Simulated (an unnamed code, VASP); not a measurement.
**One calculation of AlN, two programs**

The input INCAR:

```
  PREC = Accurate
  ENCUT = 600
  EDIFF = 1E-6
  ISMEAR = 0
  SIGMA = 0.02
  LREAL = False
  LASPH = True
  NELM = 60
  ALGO = Normal
  ISIF = 3
  LWAVE = False
  LCHARG = False
  GGA = PE
  IBRION = 2
  NSW = 100
  EDIFFG = -0.01
```

Contents of KPOINTS:

```
Automatic mesh
0
Gamma
  10 10 6
```

File POSCAR:

```
AlN
1.0
    2.6923545806      0.0000000000      0.0000000000
    0.0000000000      2.6923545806      0.0000000000
    0.0000000000      0.0000000000      5.0032571295
Al N
1 1
Direct
    0.5000000000      0.5000000000      0.5000000000
    0.0000000000      0.0000000000      0.5000000000
```

Input for the unnamed code:

```yaml
crystal:
  lattice:
    - [2.6923545806, 0.0, 0.0]
    - [0.0, 2.6923545806, 0.0]
    - [0.0, 0.0, 5.0032571295]
  atoms:
    - { symbol: Al, position: [0.5, 0.5, 0.5] }
    - { symbol: "N", position: [0.0, 0.0, 0.5] }
basis:
  ecutwfc: 420
kpoints:
  mp_grid: { grid: [10, 10, 6] }
hamiltonian:
  xc: pbe
scf:
  occupations: { method: gaussian, width: 0.02 }
output:
  forces: true
  stress: true
  eigenvalues: true
  write_density: true
  write_potential: true
  elf: true
  volumetric_format: npy
relax:
  adjacent_minimum: "off"
  f_tol: 0.01
  max_steps: 80
  cell: { stress_tol: 0.05 }
```

Alike in both runs: task relaxation of cell and atoms; functional PBE; k mesh 10 × 10 × 6; occupations gaussian, width 0.02 eV; no spin polarisation.

```csv
,VASP,unnamed code
version,VASP 6.6.1,unnamed code
potentials or method,"VASP PAW PBE potentials, release 64 (Al, N)","scalar-relativistic, plane waves, PAW"
plane-wave cutoff (eV),600,420
valence electrons in the cell,8,8
```

The unnamed code gave:

```
gap on the k mesh at the Fermi level, each at its own relaxed structure (eV)  : 0.94
relaxed volume (Å³/atom)                                                      : 18.13
relaxed length of the cell vector where the two differ most in proportion (Å) : 5.003
```

Question: What did VASP give for the same quantities?

Answer: gap on the k mesh at the Fermi level, each at its own relaxed structure (eV): 0.94; relaxed volume (Å³/atom): 18.10; relaxed length of the cell vector where the two differ most in proportion (Å): 4.999.

Time and hardware:

- unnamed code: 3.1 s of wall time on 1 thread of an Arm Neoverse V2, started by `dft run input.yaml --threads 1 --pin off --max-ram 2048MiB --backend cpu --events-out ev --progress --plain --runs-dir out`.

Each run was timed once on a shared host, so it is rough. The unnamed code's time covers its whole relaxation, of 2 steps. The unnamed code was a development build.
